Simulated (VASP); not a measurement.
Pd, 1 atom in the cell. It takes space group Fm-3m (No. 225, cubic). Conventional cell: a = 3.981 Å, b = 3.981 Å, c = 3.981 Å, α = 90.00°, β = 90.00°, γ = 90.00°. Pd (site symmetry m-3m) has 12 Pd at 2.81 Å within 3.7 Å. 

```yaml
Program: VASP 6.6.1
Task: single point
Functional: RPBE
Potentials_or_basis: VASP PAW PBE potentials, release 64 (Pd)
Cutoff: 500 eV
k_mesh: 16 × 16 × 16
Occupations: gaussian, width 0.1 eV
Spin: no spin polarisation
Dipole_correction: no
Further_INCAR_settings: ALGO = Normal; EDIFF = 1e-06; NBANDS = 11
```

Potentials or basis: VASP PAW PBE potentials, release 64 (Pd).

Run with:

```sh
$ cat potpaw_PBE.64/Pd/POTCAR > POTCAR
$ mpirun -np 1 vasp_std > vasp.out
```

Hardware: 1 thread of Intel(R) Xeon(R) Processor (Emerald Rapids), on a shared host.

Question: How long does it take, and how much memory?

Answer: It took 10 s on 1 thread of Intel(R) Xeon(R) Processor (Emerald Rapids), with other jobs on the host, peak memory 0.15 GiB. Counts: scf iterations 11, k points 145.
